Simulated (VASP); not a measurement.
A run of VASP 6.6.1 is set up as follows.

The input INCAR:

```
SYSTEM = MoS2
PREC = Accurate ; ENCUT = 400
EDIFF = 1E-6 ; ISMEAR = 0
SIGMA = 0.04 ; LREAL = .False.
LASPH = .True. ; NELM = 120
ALGO = Normal ; ISIF = 2
LWAVE = .False. ; LCHARG = .True.
LDIPOL = .True. ; IDIPOL = 3
DIPOL = 0.5 0.5 0.360 ; LELF = .True.
LVHAR = .True. ; LVACPOTAV = .True.
NBANDS = 20 ; GGA_COMPAT = .False.
NELMDL = -8
```

The input KPOINTS:

```
regular mesh
0
Gamma
  12 12 1
  0 0 0
```

The input POSCAR:

```
MoS2
1.0
    3.1697000856      0.0000000000      0.0000000000
   -1.5848500428      2.7450407965      0.0000000000
    0.0000000000      0.0000000000     25.7000000000
S Mo
2 1
Direct
    0.6666666667      0.3333333333      0.3005524575
    0.6666666667      0.3333333333      0.4200264532
    0.3333333333      0.6666666667      0.3603123930
```

Potentials or basis: VASP PAW LDA potentials, release 64 (S, Mo_sv).

Launch:

```console
$ cat potpaw_LDA.64/S/POTCAR potpaw_LDA.64/Mo_sv/POTCAR > POTCAR
$ mpirun -np 1 vasp_std > vasp.out
```

Problem. What does it give for the band gap on the k mesh?

Solution. 1.57 eV (least direct gap 1.68 eV).

Problem. Predict the largest force.

Solution. 0.033 eV/Å.

Forces on the atoms (eV/Å):
```
S    0.000  0.000 -0.015
S    0.000  0.000  0.033
Mo   0.000  0.000 -0.019
```

Timing: the LDA single point behind this (3 atoms in its input) took 98 s on one MPI rank of Intel Xeon 8481C. The host was shared with other jobs.
